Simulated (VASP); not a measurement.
# Ga2PdS2 (P-3m1) in VASP: notebook, part 2 of 2

VASP 6.6.1.

### 3 Single point, PBE

This run uses another cell than the first one, of 18.47 Å³/atom.

INCAR reads:

```
SYSTEM = Ga2PdS2
PREC = Accurate
ENCUT = 500
EDIFF = 1E-6
ISMEAR = 0
SIGMA = 0.15
LREAL = .FALSE.
LASPH = .TRUE.
NELM = 120
ALGO = Normal
ISIF = 2
LWAVE = .FALSE.
LCHARG = .TRUE.
GGA = PE
LELF = .TRUE.
LVHAR = .TRUE.
NBANDS = 32
GGA_COMPAT = .FALSE.
```

KPOINTS reads:

```
Automatic mesh
0
G
  4 4 2
  0 0 0
```

POSCAR reads:

```
Ga2PdS2
1.0
    3.5975271651      0.0000000000      0.0000000000
   -1.7987635825      3.1155499158      0.0000000000
    0.0000000000      0.0000000000      8.2388663548
Ga Pd S
2 1 2
Direct
    0.3333333333      0.6666666667      0.6414383339
    0.6666666667      0.3333333333      0.3585616661
    0.0000000000      0.0000000000      0.0000000000
    0.6666666667      0.3333333333      0.8179558663
    0.3333333333      0.6666666667      0.1820441337
```

Potentials or basis: VASP PAW PBE potentials, release 64 (Ga_d, Pd, S).

Started as:

```console
cat potpaw_PBE.64/Ga_d/POTCAR potpaw_PBE.64/Pd/POTCAR potpaw_PBE.64/S/POTCAR > POTCAR
mpirun -np 1 vasp_std > vasp.out
```

It took 29 s on 1 thread of Intel Xeon (Emerald Rapids), shared host; peak memory 0.21 GiB.

It converged, with:

```
Free energy            : -19.9935 eV
Pressure               : 0.3 GPa
Largest force          : 0.060 eV/Å
Band gap on the k mesh : zero (bands 24 and 25 overlap by 0.52 eV)
```

Forces in eV/Å, atoms in the order of the input:
```
Ga   0.000  0.000 -0.060
Ga   0.000  0.000  0.060
Pd   0.000  0.000  0.000
S    0.000  0.000 -0.026
S    0.000  0.000  0.026
```

Stress tensor (GPa, compression positive):
```
0.22 0.00 0.00
0.00 0.22 0.00
0.00 0.00 0.52
```

Levels at points of the mesh, in eV from the Fermi level:
```
           k point  band 20  band 21  band 22  band 23  band 24  band 25  band 26  band 27  band 28  band 29
(0.00, 0.00, 0.00)    -1.76    -1.76    -1.64     0.15     0.15     1.26     2.45     4.17     5.10     5.10
(0.50, 0.00, 0.00)    -2.51    -1.78    -1.62    -1.36    -0.18     0.13     1.55     2.16     2.96     3.43
(0.00, 0.00, 0.50)    -1.80    -1.80    -1.61    -0.11     0.22     0.22     2.58     4.57     4.57     5.56
(0.50, 0.00, 0.50)    -2.34    -1.86    -1.78    -1.36    -0.39    -0.29     1.24     2.52     4.05     4.38
```

Caveat: the k points lie up to 0.50 Å⁻¹ apart, too coarse for converged energies and pressures of a metal.

### 4 Relaxation of cell and atoms, PBE

This run uses another cell than the first one, of 18.90 Å³/atom.

INCAR reads:

```
SYSTEM = Ga2PdS2
PREC = Accurate
ENCUT = 500
EDIFF = 1E-7
ISMEAR = 0
SIGMA = 0.15
LREAL = .False.
LASPH = .True.
NELM = 120
ALGO = Normal
ISIF = 3
LWAVE = .False.
LCHARG = .False.
GGA = PE
IBRION = 2
NSW = 36
EDIFFG = -0.08
GGA_COMPAT = .False.
NELMIN = 4
```

KPOINTS reads:

```
Automatic mesh
0
Gamma
  4 4 2
  0 0 0
```

POSCAR reads:

```
Ga2PdS2
1.0
    3.8500000000      0.0000000000      0.0000000000
   -1.9250000000      3.3341978000      0.0000000000
    0.0000000000      0.0000000000      7.3600000000
Ga Pd S
2 1 2
Direct
    0.3333333300      0.6666666700      0.6300000000
    0.6666666700      0.3333333300      0.3700000000
    0.0000000000      0.0000000000      0.0000000000
    0.6666666700      0.3333333300      0.7400000000
    0.3333333300      0.6666666700      0.2600000000
```

Started as:

```console
cat potpaw_PBE.64/Ga_d/POTCAR potpaw_PBE.64/Pd/POTCAR potpaw_PBE.64/S/POTCAR > POTCAR
mpirun -np 1 vasp_std > vasp.out
```

Run time: 9.8 min. Hardware: 1 thread of Intel Xeon 8481C, shared host; peak memory 0.22 GiB.

The run converged. Its results:

```yaml
Free_energy: -19.9909 eV
Relaxed_volume: 18.57 Å³/atom
Relaxed_cell: a = 3.596 Å, b = 3.596 Å, c = 8.292 Å, α = 90.00°, β = 90.00°, γ = 120.00°
Space_group_after_relaxing_to_0.1_Å: P-3m1 (No. 164)
Energy_gained_by_relaxing: 341.9 meV/atom
Ionic_steps: 32
Pressure_after_relaxing: 0.0 GPa
Largest_force_after_relaxing: 0.049 eV/Å
Band_gap_on_the_k_mesh: zero (bands 24 and 25 overlap by 0.54 eV)
```

Forces in eV/Å, atoms in the order of the input:
```
Ga   0.000  0.000 -0.044
Ga   0.000  0.000  0.044
Pd   0.000  0.000  0.000
S    0.000  0.000 -0.049
S    0.000  0.000  0.049
```

Stress tensor (GPa, compression positive):
```
 0.08  0.00  0.00
 0.00  0.08  0.00
 0.00  0.00 -0.23
```

The path:
```tsv
step	energy change (eV)	largest force (eV/Å)	pressure (GPa)	volume (Å³)
1	0.0000	1.6334	4.61	94.48
2	-0.3556	1.1869	-0.13	102.09
3	-0.3876	0.6636	-5.30	113.67
4	-0.4395	0.8653	-3.32	108.43
5	-0.7122	0.9093	-3.01	105.29
6	-1.2588	0.2599	0.20	96.02
7	-1.2559	0.2057	1.15	94.80
8	-1.2610	0.2365	0.63	95.46
9	-1.2973	0.1568	0.21	96.77
10	-1.3578	0.0773	-0.44	99.91
11	-1.3361	0.4375	0.61	105.93
12	-1.3646	0.2821	0.00	103.00
13	-1.4212	0.2401	-0.03	104.47
14	-1.4478	0.3643	0.07	106.35
15	-1.4502	0.3431	0.04	105.99
16	-1.4805	0.1772	-1.10	106.55
17	-1.4894	0.0825	-2.01	106.97
18	-1.4995	0.1014	-1.95	106.36
19	-1.5312	0.1726	-1.81	104.56
20	-1.5984	0.2358	-1.34	100.97
21	-1.6040	0.1886	1.16	93.90
22	-1.6308	0.1508	-0.19	97.09
23	-1.6309	0.1435	-0.27	97.32
24	-1.6382	0.1699	-0.14	96.86
25	-1.6573	0.2585	0.25	95.49
26	-1.6789	0.3627	1.16	92.71
27	-1.6853	0.3175	0.87	92.81
28	-1.6938	0.1658	0.11	93.11
29	-1.6964	0.1539	0.03	93.18
30	-1.7025	0.1190	-0.22	93.38
31	-1.7070	0.0531	-0.65	93.78
32	-1.7093	0.0485	-0.02	92.84
```

Final structure:
```
Ga Pd S
1.0
     3.59561    0.00000    0.00000
    -1.79780    3.11389    0.00000
     0.00000    0.00000    8.29171
Ga Pd S
2 1 2
Cartesian
  0.0000 2.0759 5.3228
  1.7978 1.0380 2.9689
  3.5956 0.0000 0.0000
  1.7978 1.0380 6.7875
  0.0000 2.0759 1.5042
```

Levels at points of the mesh, in eV from the Fermi level:
```csv
k point,band 21,band 22,band 23,band 24,band 25,band 26,band 27,band 28
"(0.00, 0.00, 0.00)",-1.73,-1.65,0.17,0.17,1.23,2.45,4.14,5.14
"(0.50, 0.00, 0.00)",-1.77,-1.63,-1.34,-0.17,0.11,1.55,2.10,2.98
"(0.00, 0.00, 0.50)",-1.77,-1.65,-0.14,0.24,0.24,2.62,4.62,4.62
"(0.50, 0.00, 0.50)",-1.86,-1.77,-1.35,-0.37,-0.30,1.24,2.50,4.01
```

Caveat: the k points lie up to 0.50 Å⁻¹ apart in the final cell, too coarse for converged energies and pressures of a metal; the relaxation stopped at a loose force limit of 0.08 eV/Å, so its end isn't a converged minimum.

### 5 Single point, PBE

This run uses another cell than the first one, of 20.85 Å³/atom.

INCAR reads:

```
SYSTEM = Ga2PdS2
PREC = Accurate ; ENCUT = 500
EDIFF = 1E-6 ; ISMEAR = 0
SIGMA = 0.1 ; LREAL = .False.
LASPH = .True. ; NELM = 120
ALGO = Normal ; ISIF = 2
LWAVE = .False. ; LCHARG = .True.
GGA = PE ; LELF = .True.
LVHAR = .True. ; NBANDS = 32
GGA_COMPAT = .False.
```

KPOINTS reads:

```
Automatic mesh
0
Gamma
  6 6 4
  0 0 0
```

POSCAR reads:

```
Ga2PdS2
1.0
    3.5137557594      0.0000000000      0.0000000000
   -1.7568778797      3.0430017503      0.0000000000
    0.0000000000      0.0000000000      9.7494242603
Ga Pd S
2 1 2
Direct
    0.3333333333      0.6666666667      0.8217929398
    0.6666666667      0.3333333333      0.1782070602
    0.0000000000      0.0000000000      0.0000000000
    0.0000000000      0.0000000000      0.6967734107
    0.0000000000      0.0000000000      0.3032265893
```

Started as:

```console
cat potpaw_PBE.64/Ga_d/POTCAR potpaw_PBE.64/Pd/POTCAR potpaw_PBE.64/S/POTCAR > POTCAR
mpirun -np 1 vasp_std > vasp.out
```

Run time: 61 s. Hardware: 1 thread of Intel Xeon 8481C, shared host; peak memory 0.27 GiB.

It converged, with:

```yaml
Free_energy: -21.6202 eV
Pressure: 0.0 GPa
Largest_force: 0.011 eV/Å
Band_gap_on_the_k_mesh: zero (bands 24 and 25 overlap by 0.59 eV)
```

Forces in eV/Å, atoms in the order of the input:
```
Ga   0.000  0.000 -0.011
Ga   0.000  0.000  0.011
Pd   0.000  0.000  0.000
S    0.000  0.000  0.006
S    0.000  0.000 -0.006
```

Stress tensor (GPa, compression positive):
```
-0.02  0.00  0.00
 0.00 -0.02  0.00
 0.00  0.00  0.19
```

Levels at points of the mesh, in eV from the Fermi level:
```tsv
k point	band 21	band 22	band 23	band 24	band 25	band 26	band 27	band 28
(0.00, 0.00, 0.00)	-1.60	-1.41	-1.27	-1.27	0.26	2.44	3.46	5.19
(0.50, 0.00, 0.00)	-2.46	-2.03	-1.94	-1.55	0.76	1.97	2.32	3.49
(0.00, 0.00, 0.50)	-1.56	-1.31	-1.31	-0.80	-0.52	2.64	3.38	5.19
(0.50, 0.00, 0.50)	-2.42	-2.04	-1.96	-1.41	1.02	1.76	2.13	3.52
```

Caveat: this functional lacks dispersion, which binds layers or chains, so the pressure and a relaxed spacing across them are unreliable.

### 6 The runs side by side

| task | cell | k mesh | smearing | gap on the mesh (eV) | pressure (GPa) | largest force (eV/Å) |
| --- | --- | --- | --- | --- | --- | --- |
| single point | a = 3.911, b = 3.911, c = 7.447 Å, angles 90.0, 90.0, 120.0°, 5 atoms, atomic positions A | 6 × 6 × 4 | gaussian 0.1 eV | none | 4.1 | 0.21 |
| single point | a = 3.598, b = 3.598, c = 8.239 Å, angles 90.0, 90.0, 120.0°, 5 atoms, atomic positions B | 4 × 4 × 2 | gaussian 0.15 eV | none | 0.3 | 0.06 |
| relaxation of cell and atoms | relaxed from a = 3.850, b = 3.850, c = 7.360 Å, angles 90.0, 90.0, 120.0°, 5 atoms, atomic positions C | 4 × 4 × 2 | gaussian 0.15 eV | none | 0.0 | 0.05 |
| single point | a = 3.514, b = 3.514, c = 9.749 Å, angles 90.0, 90.0, 120.0°, 5 atoms, atomic positions D | 6 × 6 × 4 | gaussian 0.1 eV | none | 0.0 | 0.01 |

Alike in all rows: level PBE; potentials or basis VASP PAW PBE potentials, release 64 (Ga_d, Pd, S); no spin polarisation; cutoff (eV) 500.

Caveats: some runs use coarse meshes; the stress differs along the axes, from -1 to 13 GPa (at least some runs); the relaxation stopped at a loose force limit of 0.08 eV/Å, so its end isn't a converged minimum (at least some runs); this functional lacks dispersion, which binds layers or chains, so the pressure and a relaxed spacing across them are unreliable (at least some runs).

Total energies depend on the potentials used, so only differences within one code and one set of settings carry meaning.
